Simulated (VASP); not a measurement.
## Co: single point with PBE

Crystal: Co.

```xyz
2
Lattice="1.2499 2.1648 0.0000 -1.2499 2.1648 0.0000 0.0000 0.0000 3.9558" Properties=species:S:1:pos:R:3 pbc="T T T"
Co    0.0000    1.4432    0.9889
Co    0.0000    2.8864    2.9668
```

```
Program                 : VASP 6.6.1
Task                    : single point
Functional              : PBE
Potentials or basis     : VASP PAW PBE potentials, release 64 (Co)
Cutoff                  : 520 eV
k mesh                  : 15 × 15 × 9
Occupations             : fermi-dirac, width 0.1 eV
Spin                    : no spin polarisation
Dipole correction       : no
k mesh for the DOS      : 23 × 23 × 14
Occupations for the DOS : tetrahedron
Further INCAR settings  : ALGO = Normal; EDIFF = 1e-07; NBANDS = 16
```

```
Valence electrons inside the program's atomic spheres : Co 8.30
```

Levels at points of the mesh, in eV from the Fermi level:
```
           k point  band 7  band 8  band 9  band 10  band 11  band 12
(0.00, 0.00, 0.00)   -1.44   -1.18   -1.18     0.08     0.08     0.18
(0.00, 0.00, 0.50)   -1.91   -1.91   -0.25    -0.25    -0.25    -0.25
```

Wall time 3.5 min on 1 thread of AMD EPYC 7R13 Processor (Zen 3), with other jobs on the host, peak memory 0.4 GiB.

Caveat: the run has no spin polarisation. Spin polarisation is off, so any magnetic state and its effect on volume and gap are missing.
